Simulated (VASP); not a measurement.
# GaSi62 (a cell with a defect) in VASP: a series of runs

GaSi62 (a cell with a defect) is run at these levels: PBE+D3(BJ); tasks: single point.

All numbers are computed with VASP 6.6.1; they aren't measurements. Logs are shortened: lines on timing, memory, paths and dates and some standing lists are left out, and cuts for length are marked.

## 1. The cell of the first run

The cell holds a defect, 63 atoms: a = 10.860 Å, b = 10.860 Å, c = 10.860 Å, α = 90.00°, β = 90.00°, γ = 90.00°.

## 2. Single point, PBE+D3(BJ), collinear spin

File INCAR:

```
SYSTEM = GaSi62
PREC = Accurate ; ENCUT = 520
EDIFF = 1E-6 ; ISMEAR = 0
SIGMA = 0.02 ; LREAL = Auto
LASPH = .True. ; NELM = 150
ALGO = Normal ; ISIF = 2
LWAVE = .False. ; LCHARG = .True.
ISPIN = 2 ; MAGMOM = 0 0 0 0 0 0 0 0 0 0 0 0 0 0 0 0 0 0 0 0 0 0 0 0 0 0 0 0 0 0 0 0 0 0 0 0 0 0 0 0 0 0 0 0 0.14 0 0 0 0 0 0 0 0 0 0 0 0 0 0 0 0 0 0
LORBIT = 11 ; GGA = PE
IVDW = 12 ; LELF = .True.
LVHAR = .True. ; NBANDS = 172
```

File KPOINTS:

```
Automatic mesh
0
Gamma
  1 1 1
  0 0 0
```

File POSCAR:

```
GaSi62
1.0
   10.8600000000      0.0000000000      0.0000000000
    0.0000000000     10.8600000000      0.0000000000
    0.0000000000      0.0000000000     10.8600000000
Si Ga
62 1
Direct
    0.5010663904      0.0019058011      0.0014548803
    0.6276430939      0.1258318600      0.1268250460
    0.7492211786      0.2523091160      0.0000630755
    0.8755739411      0.3753033149      0.1254974217
    0.7512601289      0.0000967772      0.2514127072
    0.8772556169      0.1238322284      0.3769070902
   -0.0009209024      0.0023429098      0.0014523020
    0.1263163904      0.1243668508      0.1278258748
    0.2485557090      0.2513302026      0.0025251381
    0.3772817680      0.3783614180      0.1230820442
    0.4972950276      0.5081054328     -0.0084286372
    0.6240534070      0.6263842541      0.1217489871
    0.7432399632      0.7527823204     -0.0071069061
    0.8736516575      0.8747712707      0.1236753223
    0.2518561694     -0.0015852670      0.2517293738
    0.3774099448      0.1206844383      0.3785622468
    0.4998904236      0.2498157459      0.2503315838
    0.6265145488      0.3745394107      0.3742816759
    0.7487160221      0.5007453039      0.2479884899
    0.8743739411      0.6239043278      0.3746782689
    0.5014780847     -0.0069477901      0.5064744015
    0.6265522099      0.1254329650      0.6255097606
    0.7512353591      0.2503383057      0.4995270718
    0.8760934622      0.3754513812      0.6251290055
    0.7507821363      0.0008869245      0.7501125230
    0.8747011971      0.1261173112      0.8759911602
   -0.0016416206      0.5008462247     -0.0003972376
    0.1246612339      0.6227981584      0.1274599448
    0.2480024862      0.7487042357      0.0029223757
    0.3756434622      0.8746138122      0.1249820442
   -0.0001475138      0.2496009208      0.2510779926
    0.1267678637      0.3719445672      0.3769322284
    0.2495397790      0.4983374770      0.2516381215
    0.3769029466      0.6242664825      0.3756174033
    0.5004127993      0.7496406077      0.2495848066
    0.6263487109      0.8735667587      0.3750272560
    0.0032707182     -0.0016205341      0.5014685083
    0.1332742173      0.1175261510      0.6274571823
    0.2525585635      0.2471479742      0.5020983425
    0.3756249540      0.3747575506      0.6258112339
    0.5009921731      0.4997094843      0.5000476980
    0.6166996317      0.6339559853      0.6243327808
    0.7503569061      0.7495130755      0.5007370166
    0.8760311234      0.8748630755      0.6255541436
    0.2590063536     -0.0094722836      0.7558151934
    0.3761495396      0.1263532228      0.8780550645
    0.5001372928      0.2496540516      0.7504492634
    0.6239297422      0.3771136280      0.8739176796
    0.7454883978      0.5044441068      0.7483653775
    0.8727676796      0.6260588398      0.8741631676
   -0.0003297422      0.7489433702      0.2511020258
    0.1307628913      0.8727983425      0.3793384899
    0.0004816759      0.4996336096      0.4984264273
    0.1258066298      0.6240221915      0.6264504604
    0.2582788214      0.7483376611      0.5079225599
    0.0019285451      0.2469303867      0.7502762431
    0.1239247698      0.3736626151      0.8761661142
    0.2484372007      0.4979105893      0.7510078269
    0.3692055249      0.6359116943      0.8643166667
    0.6152699816      0.8791351750      0.8647145488
    0.0000488029      0.7496663904      0.7507379374
    0.1239199816      0.8734225599      0.8784509208
    0.4490543278      0.7969863720      0.7114983425
```

Potentials or basis: VASP PAW PBE potentials, release 64 (Si, Ga_d).

Run with:

```bash
$ cat potpaw_PBE.64/Si/POTCAR potpaw_PBE.64/Ga_d/POTCAR > POTCAR
$ mpirun -np 1 vasp_gam > vasp.out
```

OUTCAR:

```text
SYSTEM = GaSi62
   PREC = Accurate
   ENCUT = 520
   EDIFF = 1E-6
   ISMEAR = 0
   LREAL = Auto
   LASPH = .True.
   NELM = 150
   ISIF = 2
   ISPIN = 2
   LORBIT = 11
   GGA = PE
   IVDW = 12
 IVDW          = 12

 ion  position               nearest neighbor table
   1  0.501  0.002  0.001-  46 2.34  60 2.35   2 2.36  30 2.36
   2  0.628  0.126  0.127-   5 2.34   3 2.35  17 2.35   1 2.36
   3  0.749  0.252  0.000-   4 2.35   2 2.35  26 2.36  48 2.36
   4  0.876  0.375  0.125-  27 2.35   3 2.35  19 2.35  31 2.35
   5  0.751  0.000  0.251-   2 2.34  36 2.35   6 2.35  14 2.35
   6  0.877  0.124  0.377-  31 2.35  23 2.35   5 2.35  37 2.36
[... 12 lines left out ...]
  19  0.749  0.501  0.248-  18 2.35   4 2.35  20 2.35  12 2.36
  20  0.874  0.624  0.375-  51 2.34  53 2.35  19 2.35  43 2.36
  21  0.501  0.993  0.506-  36 2.36  22 2.36  16 2.38
  22  0.627  0.125  0.626-  25 2.34  23 2.35  47 2.35  21 2.36
  23  0.751  0.250  0.500-  18 2.35   6 2.35  24 2.35  22 2.35
  24  0.876  0.375  0.625-  53 2.35  23 2.35  56 2.38  49 2.40
  25  0.751  0.001  0.750-  60 2.34  22 2.34  26 2.35  44 2.36
  26  0.875  0.126  0.876-   7 2.34  56 2.34  25 2.35   3 2.36
  27  0.998  0.501  1.000-   4 2.35  28 2.36  57 2.36  50 2.36
[... 25 lines left out ...]
  53  0.000  0.500  0.498-  20 2.35  24 2.35  32 2.35  54 2.37
  54  0.126  0.624  0.626-  58 2.34  61 2.36  55 2.36  53 2.37
  55  0.258  0.748  0.508-  34 2.35  54 2.36  52 2.39
  56  0.002  0.247  0.750-  26 2.34  57 2.35  24 2.38  38 2.41
  57  0.124  0.374  0.876-   9 2.34  58 2.34  56 2.35  27 2.36
  58  0.248  0.498  0.751-  54 2.34  59 2.34  57 2.34  40 2.35
  59  0.369  0.636  0.864-  58 2.34  29 2.34  11 2.40  63 2.56
  60  0.615  0.879  0.865-  25 2.34   1 2.35  13 2.40  63 2.61
  61  0.000  0.750  0.751-  50 2.35  44 2.35  62 2.35  54 2.36
  62  0.124  0.873  0.878-  29 2.34  61 2.35  45 2.35   7 2.36
  63  0.449  0.797  0.711-  59 2.56  60 2.61  42 2.71  45 2.98

  LATTYP: Found a simple cubic cell.
 ALAT       =    10.8600000000

  Lattice vectors:

 A1 = (  10.8600000000,   0.0000000000,   0.0000000000)
 A2 = (   0.0000000000,  10.8600000000,   0.0000000000)
 A3 = (   0.0000000000,   0.0000000000,  10.8600000000)

Analysis of symmetry for initial positions (statically):
=====================================================================
 Subroutine PRICEL returns:
 Original cell was already a primitive cell.

 Routine SETGRP: Setting up the symmetry group for a
 simple cubic supercell.

 Subroutine GETGRP returns: Found  1 space group operations
 (whereof  1 operations were pure point group operations)
 out of a pool of 48 trial point group operations.

The static configuration has the point symmetry C_1 .

Analysis of symmetry for dynamics (positions and initial velocities):
=====================================================================
 Subroutine PRICEL returns:
 Original cell was already a primitive cell.

 Routine SETGRP: Setting up the symmetry group for a
 simple cubic supercell.

 Subroutine GETGRP returns: Found  1 space group operations
 (whereof  1 operations were pure point group operations)
 out of a pool of 48 trial point group operations.

The dynamic configuration has the point symmetry C_1 .

Analysis of structural, dynamic, and magnetic symmetry:
=====================================================================
 Subroutine PRICEL returns:
 Original cell was already a primitive cell.

 Routine SETGRP: Setting up the symmetry group for a
 simple cubic supercell.

 Subroutine GETGRP returns: Found  1 space group operations
 (whereof  1 operations were pure point group operations)
 out of a pool of 48 trial point group operations.

The overall configuration has the point symmetry C_1 .

 Subroutine INISYM returns: Found  1 space group operations
 (whereof  1 operations are pure point group operations),
 and found     1 'primitive' translations

----------------------------------------------------------------------------------------

                                     Primitive cell

[... 43 lines left out ...]
  free energy    TOTEN  =      -330.04888943 eV

  energy without entropy =     -330.04834605  energy(sigma->0) =     -330.04861774

 E-fermi :   6.2553     XC(G=0):  -9.3577

 val. band max:        6.2204613662   @ k =   0.0000   0.0000   0.0000
 cond. band min:       6.2901275958   @ k =   0.0000   0.0000   0.0000
 fundamental gap:      0.0696662297
 Fermi energy:         6.2552943422

 spin component 1

 k-point     1 :       0.0000    0.0000    0.0000
  band No.  band energies     occupation
      1      -8.8396      1.00000
      2      -8.8331      1.00000
      3      -8.8036      1.00000
      4      -8.7875      1.00000
      5      -8.7861      1.00000
      6      -6.2130      1.00000
[... 134 lines left out ...]
    141       6.8835      0.00000
    142       6.8948      0.00000
 Fermi energy:         6.2552943422

 spin component 2

 k-point     1 :       0.0000    0.0000    0.0000
  band No.  band energies     occupation
      1      -8.8379      1.00000
      2      -8.8261      1.00000
      3      -8.8033      1.00000
      4      -8.7876      1.00000
      5      -8.7858      1.00000
      6      -6.2005      1.00000
[... 134 lines left out ...]
    141       6.8978      0.00000
    142       6.9106      0.00000
 [bands above 142 left out]

------------------------ aborting loop because EDIFF is reached ----------------------------------------

 Edisp (eV)  -19.75248

 E6    (eV) :   -11.5467

 E8    (eV) :    -8.2058

  FORCE on cell =-STRESS in cart. coord.  units (eV):
  Direction    XX          YY          ZZ          XY          YZ          ZX
  --------------------------------------------------------------------------------------
  -------------------------------------------------------------------------------------
  Total      -5.42478    -5.48914    -5.33472     5.07253     1.50817    -4.64102
  in kB      -6.78583    -6.86634    -6.67318     6.34521     1.88657    -5.80544
  external pressure =       -6.78 kB  Pullay stress =        0.00 kB

 VOLUME and BASIS-vectors are now :
 -----------------------------------------------------------------------------
  energy-cutoff  :      520.00
  volume of cell :     1280.82
      direct lattice vectors                 reciprocal lattice vectors
    10.860000000  0.000000000  0.000000000     0.092081031  0.000000000  0.000000000
     0.000000000 10.860000000  0.000000000     0.000000000  0.092081031  0.000000000
     0.000000000  0.000000000 10.860000000     0.000000000  0.000000000  0.092081031

 POSITION                                       TOTAL-FORCE (eV/Angst)
 -----------------------------------------------------------------------------------
      5.44158      0.02070      0.01580         0.018425     -0.000138      0.016461
      6.81620      1.36653      1.37732        -0.017065      0.016499      0.013663
      8.13654      2.74008      0.00068        -0.006454     -0.002281      0.007403
      9.50873      4.07579      1.36290         0.001336      0.003444     -0.018047
      8.15868      0.00105      2.73034         0.001087      0.010014     -0.016247
      9.52700      1.34482      4.09321        -0.010644     -0.003155     -0.011699
[... 55 lines left out ...]
      1.34577      9.48537      9.53998         0.032112     -0.031459     -0.016680
      4.87673      8.65527      7.72687         0.341276     -0.344350      0.150085
 -----------------------------------------------------------------------------------
    total drift:                               -0.003244     -0.014679      0.014649

  FREE ENERGIE OF THE ION-ELECTRON SYSTEM (eV)
  ---------------------------------------------------
  free  energy   TOTEN  =      -349.8013743026 eV

  energy  without entropy=     -349.8008309230  energy(sigma->0) =     -349.80110261

 total charge

# of ion       s       p       d       tot
------------------------------------------
    1        0.743   0.956   0.000   1.699
    2        0.740   0.957   0.000   1.697
    3        0.740   0.955   0.000   1.695
    4        0.739   0.958   0.000   1.697
    5        0.742   0.952   0.000   1.694
    6        0.739   0.957   0.000   1.696
[... 55 lines left out ...]
   62        0.741   0.955   0.000   1.696
   63        0.886   0.648   9.947  11.482
--------------------------------------------------
tot         47.009  59.211   9.947 116.167

 magnetization (x)

# of ion       s       p       d       tot
------------------------------------------
    1        0.003  -0.000   0.000   0.003
    2        0.000   0.003   0.000   0.004
    3        0.000   0.001   0.000   0.001
    4       -0.000  -0.001   0.000  -0.001
    5        0.000   0.007   0.000   0.008
    6       -0.000   0.000   0.000   0.000
[... 55 lines left out ...]
   62        0.000   0.009   0.000   0.009
   63       -0.003  -0.004   0.007   0.000
--------------------------------------------------
tot          0.073   0.264   0.007   0.344
```

Wall time 19 min (1 thread of Intel Xeon 8481C, shared host); peak memory 1.4 GiB.

Results:

| Quantity | Value |
| --- | --- |
| Free energy | -349.8014 eV |
| Pressure | -0.7 GPa |
| Largest force | 0.508 eV/Å |
| Net moment | 1.00 μB per cell |
| Site moments | Si +0.00, -0.00, +0.01, +0.10, +0.02, +0.03 (each value once); Ga +0.00 μB |
| Valence electrons inside the program's atomic spheres | Si 1.70, 1.69, 1.68, 1.67, 1.64, 1.65, 1.63, 1.66 (each value once); Ga 11.48 |
| Dispersion energy per atom | -0.314 eV |

Forces in eV/Å, atoms in the order of the input:
```
Si   0.018  0.000  0.016
Si  -0.017  0.016  0.014
Si  -0.006 -0.002  0.007
Si   0.001  0.003 -0.018
Si   0.001  0.010 -0.016
Si  -0.011 -0.003 -0.012
Si   0.027  0.016 -0.012
Si  -0.001 -0.001  0.011
Si  -0.002 -0.021  0.001
Si  -0.002  0.005 -0.032
Si   0.003  0.017 -0.002
Si  -0.009  0.008  0.010
Si  -0.006 -0.001  0.010
Si   0.007  0.012 -0.034
Si   0.008 -0.001  0.000
Si  -0.015  0.005 -0.011
Si  -0.020  0.024  0.006
Si   0.004 -0.007 -0.010
Si  -0.001 -0.001 -0.008
Si  -0.010 -0.010 -0.006
Si   0.004  0.022 -0.004
Si   0.002  0.009  0.002
Si  -0.006 -0.001  0.004
Si  -0.016  0.034 -0.036
Si   0.003 -0.001  0.006
Si  -0.009 -0.009 -0.001
Si   0.010  0.007  0.006
Si  -0.022  0.011  0.019
Si  -0.004 -0.021  0.027
Si   0.001  0.003 -0.003
Si  -0.012  0.008  0.004
Si   0.002  0.000 -0.012
Si  -0.003  0.000 -0.007
Si  -0.001 -0.013 -0.013
Si  -0.006  0.007  0.010
Si   0.008  0.000 -0.007
Si  -0.003  0.008 -0.009
Si  -0.038  0.043 -0.016
Si   0.003  0.006 -0.006
Si   0.003  0.001 -0.004
Si   0.006  0.006 -0.003
Si  -0.058  0.055 -0.016
Si  -0.009  0.003  0.001
Si   0.004  0.003 -0.007
Si  -0.047  0.044 -0.039
Si   0.021 -0.030 -0.022
Si   0.004  0.007  0.001
Si  -0.003  0.005  0.001
Si  -0.043  0.042 -0.002
Si  -0.008  0.000  0.003
Si  -0.026  0.015  0.016
Si  -0.005  0.016 -0.015
Si   0.016  0.021 -0.003
Si  -0.010 -0.010  0.015
Si  -0.009  0.003  0.011
Si  -0.048  0.035  0.018
Si   0.002 -0.011 -0.001
Si  -0.004 -0.015  0.017
Si  -0.038 -0.008  0.007
Si   0.003  0.020  0.002
Si  -0.010 -0.007  0.004
Si   0.032 -0.031 -0.017
Ga   0.341 -0.344  0.150
```

Stress tensor (GPa, compression positive):
```
-0.68  0.63 -0.58
 0.63 -0.69  0.19
-0.58  0.19 -0.67
```

Caveat: the k points lie up to 0.58 Å⁻¹ apart.

(Continued in part 2 of 2.)
